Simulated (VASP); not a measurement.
# LiF in VASP: relaxation of the atoms with PBE

Aim: the relaxation of the atoms of LiF with PBE.

Everything below comes from runs of VASP 6.6.1. Logs are shortened: lines on timing, memory, paths and dates and some standing lists are left out, and cuts for length are marked.

### 1 The cell of the first run

The cell holds a slab with vacuum, 8 atoms: a = 2.848 Å, b = 2.848 Å, c = 20.139 Å, α = 90.00°, β = 90.00°, γ = 60.00°.

### 2 Relaxation of the atoms, PBE

Contents of INCAR:

```
SYSTEM = LiF
ALGO = Normal
DIPOL = 0.5 0.5 0.500
EDIFF = 1E-7
EDIFFG = -0.03
ENCUT = 650
GGA = PE
GGA_COMPAT = .False.
IBRION = 2
IDIPOL = 3
ISIF = 2
ISMEAR = -1
LASPH = .True.
LCHARG = .False.
LDIPOL = .True.
LREAL = .False.
LWAVE = .False.
NELM = 120
NELMDL = -8
NELMIN = 4
NSW = 50
PREC = Accurate
SIGMA = 0.1
```

Contents of KPOINTS:

```
k-points
0
Gamma
  6 6 1
  0 0 0
```

Contents of POSCAR:

```
LiF
1.0
    2.8482261146      0.0000000000      0.0000000000
    1.4241130573      2.4666361710      0.0000000000
    0.0000000000      0.0000000000     20.1394840950
Li F
4 4
Direct
    0.0000000000      0.0000000000      0.2979222294
    0.3333333333      0.3333333333      0.4133952412
    0.6666666667      0.6666666667      0.5288682529
    0.0000000000      0.0000000000      0.6443412647
    0.6666666667      0.6666666667      0.3556587353
    0.0000000000      1.0000000000      0.4711317471
    0.3333333333      0.3333333333      0.5866047588
    0.6666666667      0.6666666667      0.7020777706
```

Potentials or basis: VASP PAW PBE potentials, release 64 (Li_sv, F).

Run with:

```
> cat potpaw_PBE.64/Li_sv/POTCAR potpaw_PBE.64/F/POTCAR > POTCAR
> mpirun -np 1 vasp_std > vasp.out
```

OUTCAR:

```text
SYSTEM = LiF
   EDIFF = 1E-7
   EDIFFG = -0.03
   ENCUT = 650
   GGA = PE
   IBRION = 2
   ISIF = 2
   ISMEAR = -1
   LASPH = .True.
   LREAL = .False.
   NELM = 120
   NELMDL = -8
   NELMIN = 4
   NSW = 50
   PREC = Accurate

 ion  position               nearest neighbor table
   1  0.000  0.000  0.298-   5 2.01   5 2.01   5 2.01
   2  0.333  0.333  0.413-   6 2.01   5 2.01   5 2.01   6 2.01   6 2.01   5 2.01
   3  0.667  0.667  0.529-   6 2.01   6 2.01   6 2.01   7 2.01   7 2.01   7 2.01
   4  0.000  0.000  0.644-   8 2.01   7 2.01   8 2.01   7 2.01   8 2.01   7 2.01
   5  0.667  0.667  0.356-   1 2.01   2 2.01   2 2.01   1 2.01   1 2.01   2 2.01
   6  0.000  0.000  0.471-   3 2.01   3 2.01   3 2.01   2 2.01   2 2.01   2 2.01
   7  0.333  0.333  0.587-   4 2.01   3 2.01   3 2.01   4 2.01   4 2.01   3 2.01
   8  0.667  0.667  0.702-   4 2.01   4 2.01   4 2.01

  LATTYP: Found a hexagonal cell.
 ALAT       =     2.8482261146
 C/A-ratio  =     7.0708866798

  Lattice vectors:

 A1 = (  -1.4241130573,  -2.4666361710,   0.0000000000)
 A2 = (   2.8482261146,   0.0000000000,   0.0000000000)
 A3 = (   0.0000000000,   0.0000000000,  20.1394840950)

Analysis of symmetry for initial positions (statically):
=====================================================================
 Subroutine PRICEL returns:
 Original cell was already a primitive cell.

 Routine SETGRP: Setting up the symmetry group for a
 hexagonal supercell.

 Subroutine GETGRP returns: Found  6 space group operations
 (whereof  6 operations were pure point group operations)
 out of a pool of 24 trial point group operations.

The static configuration has the point symmetry C_3v.

Analysis of symmetry for dynamics (positions and initial velocities):
=====================================================================
 Subroutine PRICEL returns:
 Original cell was already a primitive cell.

 Routine SETGRP: Setting up the symmetry group for a
 hexagonal supercell.

 Subroutine GETGRP returns: Found  6 space group operations
 (whereof  6 operations were pure point group operations)
 out of a pool of 24 trial point group operations.

The dynamic configuration has the point symmetry C_3v.

 Subroutine INISYM returns: Found  6 space group operations
 (whereof  6 operations are pure point group operations),
 and found     1 'primitive' translations

----------------------------------------------------------------------------------------

                                     Primitive cell

  volume of cell :     141.4907

  direct lattice vectors                    reciprocal lattice vectors
     2.848226115  0.000000000  0.000000000     0.351095721 -0.202705209  0.000000000
     1.424113057  2.466636171  0.000000000     0.000000000  0.405410418  0.000000000
     0.000000000  0.000000000 20.139484095     0.000000000  0.000000000  0.049653705

  length of vectors
     2.848226115  2.848226115 20.139484095     0.405410418  0.405410418  0.049653705

  position of ions in fractional coordinates (direct lattice)
     0.000000000  0.000000000  0.297922229
     0.333333333  0.333333333  0.413395241
     0.666666667  0.666666667  0.528868253
     0.000000000  0.000000000  0.644341265
     0.666666667  0.666666667  0.355658735
     0.000000000  0.000000000  0.471131747
     0.333333333  0.333333333  0.586604759
     0.666666667  0.666666667  0.702077771

  ion indices of the primitive-cell ions
   primitive index   ion index
                 1           1
                 2           2
                 3           3
                 4           4
                 5           5
                 6           6
                 7           7
                 8           8

----------------------------------------------------------------------------------------

 KPOINTS: k-points

Automatic generation of k-mesh.
 Grid dimensions read from file:
 generate k-points for:    6    6    1

 Generating k-lattice:

  Cartesian coordinates                     Fractional coordinates (reciprocal lattice)
     0.058515953 -0.033784201  0.000000000     0.166666667  0.000000000  0.000000000
     0.000000000  0.067568403  0.000000000     0.000000000  0.166666667  0.000000000
     0.000000000  0.000000000  0.049653705     0.000000000  0.000000000  1.000000000

  Length of vectors
     0.067568403  0.067568403  0.049653705

  Shift w.r.t. Gamma in fractional coordinates (k-lattice)
     0.000000000  0.000000000  0.000000000

 Subroutine IBZKPT returns following result:
 ===========================================

 Found      7 irreducible k-points:

 Following reciprocal coordinates:
            Coordinates               Weight
  0.000000  0.000000  0.000000      1.000000
  0.166667  0.000000  0.000000      6.000000
  0.333333 -0.000000  0.000000      6.000000
  0.500000  0.000000  0.000000      3.000000
  0.333333  0.166667  0.000000      6.000000
  0.500000  0.166667  0.000000     12.000000
 -0.333333  0.333333  0.000000      2.000000
   k-points           NKPTS =      7   k-points in BZ     NKDIM =      7   number of bands    NBANDS=     25
   number of dos      NEDOS =    301   number of ions     NIONS =      8
   total plane-waves  NPLWV =  96768
   dimension x,y,z NGX =    24 NGY =   24 NGZ =  168
   dimension x,y,z NGXF=    48 NGYF=   48 NGZF=  336
   ions per type =               4   4
   NGX,Y,Z   is equivalent  to a cutoff of  14.01, 14.01, 13.87 a.u.
   NGXF,Y,Z  is equivalent  to a cutoff of  28.02, 28.02, 27.74 a.u.
 SYSTEM =  LiF
   PREC   = accura    normal or accurate (medium, high low for compatibility)
   ISTART =      0    job   : 0-new  1-cont  2-samecut
   ICHARG =      2    charge: 1-file 2-atom 10-const
   ISPIN  =      1    spin polarized calculation?
   LNONCOLLINEAR =      F non collinear calculations
   LSORBIT =      F    spin-orbit coupling
   LASPH  =      T    aspherical Exc in radial PAW
   ENCUT  =  650.0 eV  47.77 Ry    6.91 a.u.   5.92  5.92 41.87*2*pi/ulx,y,z
   NELM   =    120;   NELMIN=  4; NELMDL= -8     # of ELM steps
   EDIFF  = 0.1E-06   stopping-criterion for ELM
   LREAL  =      F    real-space projection
   EDIFFG = -.3E-01   stopping-criterion for IOM
   NSW    =     50    number of steps for IOM
   IBRION =      2    ionic relax: 0-MD 1-quasi-New 2-CG
   NFREE  =      1    steps in history (QN), initial steepest desc. (CG)
   ISIF   =      2    stress and relaxation
   ISYM   =      2    0-nonsym 1-usesym 2-fastsym
   POTIM  = 0.5000    time-step for ionic-motion
   TEBEG  =    0.0;   TEEND  =   0.0 temperature during run
   PSTRESS=    0.0 pullay stress
   NELECT =      40.0000    total number of electrons
   NUPDOWN=      -1.0000    fix difference up-down
   EMIN   =  10.00;   EMAX   =-10.00  energy-range for DOS
   EFERMI =   0.00;   METHOD = LEGACY
   ISMEAR =    -1;   SIGMA  =   0.10  broadening in eV -4-tet -1-fermi 0-gaus
   EFERMI_NEDOS =   21; number of points for ismear=-14 and -15
   IALGO  =     38    algorithm
   IMIX   =      4    mixing-type and parameters
     AMIX     =   0.40;   BMIX     =  1.00
     AMIX_MAG =   1.60;   BMIX_MAG =  1.00
  volume/ion in A,a.u.               =      17.69       119.35
  Fermi-wavevector in a.u.,A,eV,Ry     =   1.074448  2.030413 15.707099  1.154439
  Thomas-Fermi vector in A             =   2.210277
   LORBIT       =      0    0 simple, 1 ext, 2 COOP (PROOUT), +10 PAW based schemes
   GGA     = PE    functional components
   LHFCALC =     F    Hartree Fock is set to
   AEXX    =    0.0000 exact exchange contribution
   IVDW    =     0    specifies the selected vdW correction
   LEPSILON=     F    determine dielectric tensor
   LRPA    =     F    only Hartree local field effects (RPA)
 conjugate gradient relaxation of ions
 non-spin polarized calculation
  energy-cutoff  :      650.00
  volume of cell :      141.49
 maximum number of plane-waves:      5368
   NGX = 11   NGY = 11   NGZ = 83

--------------------------------------- Ionic step        1  -------------------------------------------

 number of electron      39.9999973 magnetization

 Free energy of the ion-electron system (eV)
  ---------------------------------------------------
  ext. energy  EPLUGINS =         0.00000000
  ---------------------------------------------------
  free energy    TOTEN  =       -34.77071305 eV

  energy without entropy =      -34.68303640  energy(sigma->0) =      -34.72687472

------------------------ aborting loop because EDIFF is reached ----------------------------------------

  FORCE on cell =-STRESS in cart. coord.  units (eV):
  Direction    XX          YY          ZZ          XY          YZ          ZX
  --------------------------------------------------------------------------------------
  -------------------------------------------------------------------------------------
  Total        0.4489971      0.4489971     -0.7300048      0.0000000     -0.0000000     -0.0000000
  in kB        5.0842418      5.0842418     -8.2662473      0.0000000     -0.0000000     -0.0000000
  external PRESSURE =       0.6340787 kB  Pullay stress =       0.0000000 kB
[... 107 lines left out ...]
  FREE ENERGIE OF THE ION-ELECTRON SYSTEM (eV)
  ---------------------------------------------------
  free  energy   TOTEN  =       -35.5433703832 eV

  energy  without entropy=      -35.4566507182  energy(sigma->0) =      -35.50001055

 dipolmoment           0.000000      0.000000      0.122562 electrons x Angstroem

[... ionic steps 4 to 26 ...]

--------------------------------------- Ionic step       27  -------------------------------------------

 number of electron      39.9999977 magnetization

------------------------ aborting loop because EDIFF is reached ----------------------------------------

  FORCE on cell =-STRESS in cart. coord.  units (eV):
  Direction    XX          YY          ZZ          XY          YZ          ZX
  --------------------------------------------------------------------------------------
  -------------------------------------------------------------------------------------
  Total       14.1339545     14.1339545     -0.3883551     -0.0000000      0.0000000     -0.0000000
  in kB      160.0465698    160.0465698     -4.3975593     -0.0000000      0.0000000     -0.0000000
  external PRESSURE =     105.2318601 kB  Pullay stress =       0.0000000 kB
[... 69 lines left out ...]
  energy  without entropy=      -36.4756960131  energy(sigma->0) =      -36.47569601

--------------------------------------- Ionic step       29  -------------------------------------------

 number of electron      39.9999977 magnetization

 dipolmoment           0.000000      0.000000     -0.031688 electrons x Angstroem

 Free energy of the ion-electron system (eV)
  ---------------------------------------------------
  ext. energy  EPLUGINS =         0.00000000
  ---------------------------------------------------
  free energy    TOTEN  =       -36.47711092 eV

  energy without entropy =      -36.47711092  energy(sigma->0) =      -36.47711092

 E-fermi :  -2.5732     XC(G=0):  -5.3687

 val. band max:       -4.9883930910   @ k =  -0.3333   0.3333   0.0000
 cond. band min:       1.7686356974   @ k =   0.0000   0.0000   0.0000
 fundamental gap:      6.7570287885
 Fermi energy:        -2.5731556414

 k-point     1 :       0.0000    0.0000    0.0000
  band No.  band energies     occupation
      1     -45.1668      2.00000
      2     -45.0011      2.00000
      3     -44.8698      2.00000
      4     -44.5827      2.00000
      5     -24.4809      2.00000
      6     -24.3188      2.00000
[... 185 lines left out ...]
     24       8.7575      0.00000
     25       9.0235      0.00000

------------------------ aborting loop because EDIFF is reached ----------------------------------------

 vacuum level on the upper side and lower side of the slab       (xc-potential included)        -0.534         0.278

  FORCE on cell =-STRESS in cart. coord.  units (eV):
  Direction    XX          YY          ZZ          XY          YZ          ZX
  --------------------------------------------------------------------------------------
  -------------------------------------------------------------------------------------
  Total       14.1406279     14.1406279     -0.3968583      0.0000000      0.0000000      0.0000000
  in kB      160.1221366    160.1221366     -4.4938455      0.0000000      0.0000000      0.0000000
  external PRESSURE =     105.2501426 kB  Pullay stress =       0.0000000 kB

 VOLUME and BASIS-vectors are now :
 -----------------------------------------------------------------------------
  energy-cutoff  :      650.00
  volume of cell :      141.49
      direct lattice vectors                 reciprocal lattice vectors
     2.848226115  0.000000000  0.000000000     0.351095721 -0.202705209  0.000000000
     1.424113057  2.466636171  0.000000000     0.000000000  0.405410418  0.000000000
     0.000000000  0.000000000 20.139484095     0.000000000  0.000000000  0.049653705
[... 14 lines left out ...]
  FREE ENERGIE OF THE ION-ELECTRON SYSTEM (eV)
  ---------------------------------------------------
  free  energy   TOTEN  =       -36.4771109242 eV

  energy  without entropy=      -36.4771109241  energy(sigma->0) =      -36.47711092

 reached required accuracy - stopping structural energy minimisation

 vacuum level on the upper side and lower side of the slab         2.411         3.240
```

Wall time 33 min (1 thread of Oxide Virtual Turin-like, shared host); peak memory 0.27 GiB.

Results:

```
Free energy                  : -36.4771 eV
Energy gained by relaxing    : 213.3 meV/atom
Ionic steps                  : 29
Largest force after relaxing : 0.019 eV/Å
Band gap on the k mesh       : 6.76 eV (least direct gap 6.76 eV)
```

Forces on the atoms (eV/Å):
```
Li   0.000  0.000 -0.018
Li   0.000  0.000  0.015
Li   0.000  0.000  0.005
Li   0.000  0.000 -0.011
F    0.000  0.000  0.010
F    0.000  0.000 -0.007
F    0.000  0.000 -0.013
F    0.000  0.000  0.019
```

The path:
| step | energy change (eV) | largest force (eV/Å) | pressure (GPa) |
| --- | --- | --- | --- |
| 1 | 0.0000 | 1.2060 | 0.06 |
| 2 | -0.3170 | 0.9971 | 0.23 |
| 3 | -0.7727 | 0.7690 | 1.54 |
| 4 | -1.1254 | 0.7350 | 6.70 |
| 5 | -1.1641 | 0.7830 | 8.15 |
| 6 | -1.3108 | 0.9365 | 10.44 |
| 7 | -1.4409 | 0.6131 | 10.85 |
| 8 | -1.5226 | 0.5766 | 11.40 |
| 9 | -1.5916 | 0.2164 | 11.49 |
| 10 | -1.6037 | 0.1789 | 11.31 |
| 11 | -1.6048 | 0.1594 | 11.38 |
| 12 | -1.6155 | 0.1008 | 11.38 |
| 13 | -1.6206 | 0.1047 | 11.35 |
| 14 | -1.6285 | 0.1036 | 11.31 |
| 15 | -1.6457 | 0.1052 | 11.18 |
| 16 | -1.6552 | 0.1791 | 10.89 |
| 17 | -1.6596 | 0.1660 | 10.89 |
| 18 | -1.6707 | 0.1289 | 10.86 |
| 19 | -1.6853 | 0.0850 | 10.79 |
| 20 | -1.6895 | 0.1235 | 10.59 |
| 21 | -1.6915 | 0.0901 | 10.67 |
| 22 | -1.6950 | 0.0571 | 10.68 |
| 23 | -1.6980 | 0.0580 | 10.66 |
| 24 | -1.6998 | 0.0360 | 10.64 |
| 25 | -1.7016 | 0.0441 | 10.60 |
| 26 | -1.7033 | 0.0394 | 10.58 |
| 27 | -1.7049 | 0.0521 | 10.52 |
| 28 | -1.7050 | 0.0430 | 10.53 |
| 29 | -1.7064 | 0.0187 | 10.53 |

Final structure:
```
CELL_PARAMETERS angstrom
2.84823 0.00000 0.00000
1.42411 2.46664 0.00000
0.00000 0.00000 20.13948
ATOMIC_POSITIONS crystal
Li 0.00000 0.00000 0.27572
Li 0.33333 0.33333 0.42161
Li 0.66667 0.66667 0.57806
Li 0.00000 0.00000 0.72595
F 0.66667 0.66667 0.27379
F 0.00000 0.00000 0.42166
F 0.33333 0.33333 0.57730
F 0.66667 0.66667 0.72591
```

Caveat: the k points lie up to 0.42 Å⁻¹ apart.
